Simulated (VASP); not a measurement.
Input of a VASP 6.6.1 run:

INCAR

```
SYSTEM = SnTe
ALGO     = Normal         ! electronic algorithm
EDIFF    = 1E-7           ! SCF threshold, eV
EDIFFG   = -0.01          ! ionic threshold
ENCUT    = 500            ! plane-wave cutoff, eV
GGA      = PS             ! functional
GGA_COMPAT= .False.      
IBRION   = 2              ! ionic algorithm
ISIF     = 3              ! what is computed and relaxed
ISMEAR   = -1             ! smearing method
LASPH    = .True.         ! aspherical terms in the spheres
LCHARG   = .False.        ! write CHGCAR
LREAL    = .False.        ! projectors in reciprocal space
LWAVE    = .False.        ! write WAVECAR
NELM     = 120            ! most SCF steps
NELMIN   = 4            
NSW      = 100            ! ionic steps
PREC     = Accurate       ! precision mode
SIGMA    = 0.03           ! smearing width, eV
```

Contents of KPOINTS:

```
k-points
0
Gamma
  6 6 6
  0 0 0
```

File POSCAR:

```
SnTe
1.0
    0.0000000000      3.1858130700      3.1858130700
    3.1858130700      0.0000000000      3.1858130700
    3.1858130700      3.1858130700      0.0000000000
Sn Te
1 1
Direct
    0.0000000000      0.0000000000      0.0000000000
    0.2500000000      0.2500000000      0.2500000000
```

Potentials or basis: VASP PAW PBE potentials, release 64 (Sn_d, Te).

Launch:

```bash
$ cat potpaw_PBE.64/Sn_d/POTCAR potpaw_PBE.64/Te/POTCAR > POTCAR
$ mpirun -np 1 vasp_std > vasp.out
```

Predict the relaxed volume.

44.50 Å³/atom.

Predict the relaxed cell.

a = 5.012 Å, b = 5.012 Å, c = 5.012 Å, α = 60.00°, β = 60.00°, γ = 60.00°.

Final structure:
```
Sn Te
1.0
     0.00000    3.54368    3.54368
     3.54368    0.00000    3.54368
     3.54368    3.54368    0.00000
Sn Te
1 1
Direct
  0.00000 0.00000 0.00000
  0.25000 0.25000 0.25000
```

Caveat: the volume moved by over 15 % at a fixed basis, so the end points are rough; the PAW data sets were made with another functional, which shifts forces and pressure a little.

Cost: the PBEsol cell relaxation behind this (2 atoms in its input) took 48 s of wall time on one MPI rank of Intel Xeon 8481C. The host was shared, so the time is rough.
